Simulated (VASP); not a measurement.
# Zn2CdTe3 (P3m1) in VASP: relaxation of cell and atoms with PBE

Aim: the relaxation of cell and atoms of Zn2CdTe3 with PBE.

All numbers are computed with VASP 6.6.1; they aren't measurements. Logs are shortened: lines on timing, memory, paths and dates and some standing lists are left out, and cuts for length are marked.

### 1 The cell of the first run

The structure is trigonal, space group P3m1 (No. 156). The conventional cell has a = 4.458 Å, b = 4.458 Å, c = 22.112 Å, α = 90.00°, β = 90.00°, γ = 120.00°. Within 3.5 Å of Zn (site symmetry 3m) lie 4 Te at 2.68 to 2.71 Å. Zn (site symmetry 3m) has 4 Te at 2.68 to 2.71 Å within 3.5 Å. Zn (site symmetry 3m) has 4 Te at 2.68 to 2.71 Å within 3.5 Å. Zn (site symmetry 3m) has 4 Te at 2.69 to 2.71 Å within 3.5 Å. Cd (site symmetry 3m) has 4 Te at 2.81 to 2.85 Å within 3.7 Å. Cd (site symmetry 3m) has 4 Te at 2.81 to 2.85 Å within 3.7 Å. Within 3.5 Å of Te (site symmetry 3m) lie 4 Zn at 2.68 to 2.71 Å. Within 3.6 Å of Te (site symmetry 3m) lie 3 Zn at 2.71 Å and 1 Cd at 2.85 Å.

### 2 Relaxation of cell and atoms, PBE

INCAR

```
SYSTEM = Zn2CdTe3
PREC = Accurate
ENCUT = 600
EDIFF = 1E-7
ISMEAR = 0
SIGMA = 0.02
LREAL = .False.
LASPH = .True.
NELM = 60
ALGO = Normal
ISIF = 3
LWAVE = .False.
LCHARG = .False.
GGA = PE
IBRION = 2
NSW = 100
EDIFFG = -0.01
```

KPOINTS

```
regular mesh
0
Gamma
  6 6 2
  0 0 0
```

POSCAR

```
Zn2CdTe3
1.0
    4.4579053000      0.0000000000      0.0000000000
   -2.2289527000      3.8606592000      0.0000000000
    0.0000000000      0.0000000000     22.1122999000
Zn Cd Te
4 2 6
Direct
    0.3333333000      0.6666667000      0.0017290000
    0.6666667000      0.3333333000      0.1617490000
    0.6666667000      0.3333333000      0.5013430000
    0.6666667000      0.3333333000      0.8413080000
    0.3333333000      0.6666667000      0.3338810000
    0.3333333000      0.6666667000      0.6735120000
    0.3333333000      0.6666667000      0.1231220000
    0.3333333000      0.6666667000      0.4628640000
    0.3333333000      0.6666667000      0.8024780000
    0.6666667000      0.3333333000      0.2827860000
    0.6666667000      0.3333333000      0.6224520000
    0.6666667000      0.3333333000      0.9627750000
```

Potentials or basis: VASP PAW PBE potentials, release 64 (Zn, Cd, Te).

Launch:

```bash
> cat potpaw_PBE.64/Zn/POTCAR potpaw_PBE.64/Cd/POTCAR potpaw_PBE.64/Te/POTCAR > POTCAR
> mpirun -np 1 vasp_std > vasp.out
```

OUTCAR:

```text
SYSTEM = Zn2CdTe3
   PREC = Accurate
   ENCUT = 600
   EDIFF = 1E-7
   ISMEAR = 0
   LREAL = .False.
   LASPH = .True.
   NELM = 60
   ISIF = 3
   GGA = PE
   IBRION = 2
   NSW = 100
   EDIFFG = -0.01

 ion  position               nearest neighbor table
   1  0.333  0.667  0.002-   7 2.68  12 2.71  12 2.71  12 2.71
   2  0.667  0.333  0.162-  10 2.68   7 2.71   7 2.71   7 2.71
   3  0.667  0.333  0.501-  11 2.68   8 2.71   8 2.71   8 2.71
   4  0.667  0.333  0.841-  12 2.69   9 2.71   9 2.71   9 2.71
   5  0.333  0.667  0.334-  10 2.81  10 2.81  10 2.81   8 2.85
   6  0.333  0.667  0.674-  11 2.81  11 2.81  11 2.81   9 2.85
   7  0.333  0.667  0.123-   1 2.68   2 2.71   2 2.71   2 2.71
   8  0.333  0.667  0.463-   3 2.71   3 2.71   3 2.71   5 2.85
   9  0.333  0.667  0.802-   4 2.71   4 2.71   4 2.71   6 2.85
  10  0.667  0.333  0.283-   2 2.68   5 2.81   5 2.81   5 2.81
  11  0.667  0.333  0.622-   3 2.68   6 2.81   6 2.81   6 2.81
  12  0.667  0.333  0.963-   4 2.69   1 2.71   1 2.71   1 2.71

  LATTYP: Found a hexagonal cell.
 ALAT       =     4.4579053000
 C/A-ratio  =     4.9602444224

  Lattice vectors:

 A1 = (   4.4579053000,   0.0000000000,   0.0000000000)
 A2 = (  -2.2289527000,   3.8606592000,   0.0000000000)
 A3 = (   0.0000000000,   0.0000000000,  22.1122999000)

Analysis of symmetry for initial positions (statically):
=====================================================================
 Subroutine PRICEL returns:
 Original cell was already a primitive cell.

 Routine SETGRP: Setting up the symmetry group for a
 hexagonal supercell.

 Subroutine GETGRP returns: Found  6 space group operations
 (whereof  6 operations were pure point group operations)
 out of a pool of 24 trial point group operations.

The static configuration has the point symmetry C_3v.

Analysis of symmetry for dynamics (positions and initial velocities):
=====================================================================
 Subroutine PRICEL returns:
 Original cell was already a primitive cell.

 Routine SETGRP: Setting up the symmetry group for a
 hexagonal supercell.
[... 188 lines left out ...]
      2.22895      1.28689      3.57664         0.000000     -0.000000     -0.000179
      2.22895      1.28689     11.08585        -0.000000     -0.000000     -0.001675
      2.22895      1.28689     18.60325         0.000000     -0.000000     -0.003092
     -0.00000      2.57377      7.38288        -0.000000      0.000000      0.008583
     -0.00000      2.57377     14.89290         0.000000     -0.000000      0.008948
     -0.00000      2.57377      2.72251         0.000000     -0.000000      0.003742
     -0.00000      2.57377     10.23499        -0.000000      0.000000     -0.000239
     -0.00000      2.57377     17.74463         0.000000      0.000000     -0.000078
      2.22895      1.28689      6.25305        -0.000000      0.000000     -0.004111
      2.22895      1.28689     13.76385        -0.000000      0.000000     -0.007792
      2.22895      1.28689     21.28917        -0.000000      0.000000     -0.004011
 -----------------------------------------------------------------------------------
    total drift:                                0.000056     -0.000033      0.001365

  FREE ENERGIE OF THE ION-ELECTRON SYSTEM (eV)
  ---------------------------------------------------
  free  energy   TOTEN  =       -30.0908694643 eV

  energy  without entropy=      -30.0908694643  energy(sigma->0) =      -30.09086946

--------------------------------------- Ionic step        2  -------------------------------------------

 number of electron     107.9999950 magnetization

 Free energy of the ion-electron system (eV)
  ---------------------------------------------------
  ext. energy  EPLUGINS =         0.00000000
  ---------------------------------------------------
  free energy    TOTEN  =       -30.09094883 eV

  energy without entropy =      -30.09094883  energy(sigma->0) =      -30.09094883

 E-fermi :   2.6749     XC(G=0):  -8.6025

 val. band max:        2.5689711587   @ k =   0.0000   0.0000   0.0000
 cond. band min:       3.2698752702   @ k =   0.0000   0.0000   0.0000
 fundamental gap:      0.7009041115
 Fermi energy:         2.6749324235

 k-point     1 :       0.0000    0.0000    0.0000
  band No.  band energies     occupation
      1      -8.8869      2.00000
      2      -8.7259      2.00000
      3      -8.6768      2.00000
      4      -8.3831      2.00000
      5      -8.2921      2.00000
      6      -8.1723      2.00000
[... 927 lines left out ...]
     63       7.3718      0.00000
     64       7.6273      0.00000

------------------------ aborting loop because EDIFF is reached ----------------------------------------

  FORCE on cell =-STRESS in cart. coord.  units (eV):
  Direction    XX          YY          ZZ          XY          YZ          ZX
  --------------------------------------------------------------------------------------
  -------------------------------------------------------------------------------------
  Total       -0.0201053     -0.0201053     -0.0187839      0.0000000      0.0000000     -0.0000000
  in kB       -0.0845194     -0.0845194     -0.0789646      0.0000000      0.0000000     -0.0000000
  external PRESSURE =      -0.0826678 kB  Pullay stress =       0.0000000 kB

 VOLUME and BASIS-vectors are now :
 -----------------------------------------------------------------------------
  energy-cutoff  :      600.00
  volume of cell :      381.12
      direct lattice vectors                 reciprocal lattice vectors
     4.460125017 -0.000000000 -0.000000000     0.224208962  0.129447109  0.000000000
    -2.230062558  3.862581531  0.000000000     0.000000000  0.258894212  0.000000000
    -0.000000000  0.000000000 22.122807228     0.000000000  0.000000000  0.045202220

 POSITION                                       TOTAL-FORCE (eV/Angst)
 -----------------------------------------------------------------------------------
     -0.00000      2.57505      0.03825        -0.000000      0.000000      0.000864
      2.23006      1.28753      3.57833         0.000000     -0.000000     -0.000046
      2.23006      1.28753     11.09103        -0.000000     -0.000000     -0.001893
      2.23006      1.28753     18.61195        -0.000000     -0.000000     -0.002125
     -0.00000      2.57505      7.38680         0.000000      0.000000      0.003114
     -0.00000      2.57505     14.90041        -0.000000     -0.000000      0.002780
     -0.00000      2.57505      2.72398         0.000000     -0.000000      0.001848
     -0.00000      2.57505     10.23984        -0.000000      0.000000      0.000839
     -0.00000      2.57505     17.75306        -0.000000      0.000000      0.000839
      2.23006      1.28753      6.25582         0.000000      0.000000      0.000216
      2.23006      1.28753     13.77001         0.000000      0.000000     -0.002572
      2.23006      1.28753     21.29909        -0.000000     -0.000000     -0.003864
 -----------------------------------------------------------------------------------
    total drift:                                0.000056     -0.000033      0.003847

  FREE ENERGIE OF THE ION-ELECTRON SYSTEM (eV)
  ---------------------------------------------------
  free  energy   TOTEN  =       -30.0909488262 eV

  energy  without entropy=      -30.0909488262  energy(sigma->0) =      -30.09094883

 reached required accuracy - stopping structural energy minimisation
```

OSZICAR:

```text
N       E                     dE             d eps       ncg     rms          rms(c)
DAV:   1     0.868490014242E+03    0.86849E+03   -0.49989E+04  1792   0.184E+03
[... 22 lines left out ...]
DAV:   4    -0.300909670083E+02    0.71990E-04   -0.59476E-05  1904   0.319E-02    0.343E-02
DAV:   5    -0.300909485894E+02    0.18419E-04   -0.10712E-05  2448   0.289E-02    0.121E-02
DAV:   6    -0.300909481189E+02    0.47046E-06   -0.31357E-06  1968   0.165E-02    0.543E-03
DAV:   7    -0.300909485525E+02   -0.43352E-06   -0.70676E-07  1976   0.119E-02    0.164E-03
DAV:   8    -0.300909487356E+02   -0.18315E-06   -0.92107E-08  1096   0.355E-03    0.632E-04
DAV:   9    -0.300909488385E+02   -0.10288E-06   -0.42575E-08  1072   0.163E-03    0.357E-04
DAV:  10    -0.300909488262E+02    0.12305E-07   -0.14616E-08  1056   0.168E-03
   2 F= -.30090949E+02 E0= -.30090949E+02  d E =-.793619E-04
```

Run time: 32 min. Hardware: 1 thread of Oxide Virtual Turin-like, shared host; peak memory 0.76 GiB.

Results:

```
Free energy                           : -30.0909 eV
Relaxed volume                        : 31.76 Å³/atom
Relaxed cell                          : a = 4.460 Å, b = 4.460 Å, c = 22.123 Å, α = 90.00°, β = 90.00°, γ = 120.00°
Space group after relaxing (to 0.1 Å) : P3m1 (No. 156)
Energy gained by relaxing             : 0.0 meV/atom
Ionic steps                           : 2
Pressure after relaxing               : 0.0 GPa
Largest force after relaxing          : 0.004 eV/Å
Band gap on the k mesh                : 0.70 eV
```

Forces on the atoms (eV/Å):
```
Zn   0.000  0.000  0.001
Zn   0.000  0.000  0.000
Zn   0.000  0.000 -0.002
Zn   0.000  0.000 -0.002
Cd   0.000  0.000  0.003
Cd   0.000  0.000  0.003
Te   0.000  0.000  0.002
Te   0.000  0.000  0.001
Te   0.000  0.000  0.001
Te   0.000  0.000  0.000
Te   0.000  0.000 -0.003
Te   0.000  0.000 -0.004
```

Final structure:
```
Zn Cd Te
1.0
     4.46013    0.00000    0.00000
    -2.23006    3.86258    0.00000
     0.00000    0.00000   22.12281
Zn Cd Te
4 2 6
Direct
  0.33333 0.66667 0.00173
  0.66667 0.33333 0.16175
  0.66667 0.33333 0.50134
  0.66667 0.33333 0.84130
  0.33333 0.66667 0.33390
  0.33333 0.66667 0.67353
  0.33333 0.66667 0.12313
  0.33333 0.66667 0.46286
  0.33333 0.66667 0.80248
  0.66667 0.33333 0.28278
  0.66667 0.33333 0.62243
  0.66667 0.33333 0.96277
```

Levels at points of the mesh, in eV from the valence-band top:
| k point | band 50 | band 51 | band 52 | band 53 | band 54 | band 55 | band 56 | band 57 | band 58 | band 59 |
| --- | --- | --- | --- | --- | --- | --- | --- | --- | --- | --- |
| (0.00, 0.00, 0.00) | -0.24 | -0.14 | -0.14 | 0.00 | 0.00 | 0.70 | 1.26 | 1.56 | 1.60 | 2.10 |
| (0.50, 0.00, 0.00) | -1.36 | -1.33 | -1.27 | -1.05 | -0.81 | 1.82 | 1.85 | 2.01 | 2.27 | 2.35 |
| (0.00, 0.00, 0.50) | -0.43 | -0.10 | -0.10 | -0.02 | -0.02 | 1.20 | 1.22 | 1.38 | 1.65 | 1.93 |
| (0.50, 0.00, 0.50) | -1.51 | -1.48 | -1.36 | -0.95 | -0.85 | 1.92 | 1.97 | 2.10 | 2.15 | 2.25 |

Caveat: semilocal functionals underestimate gaps, and a narrow one can read as zero; spin-orbit coupling is left out, which moves the levels of the heavy elements. A k mesh can miss the band edges.
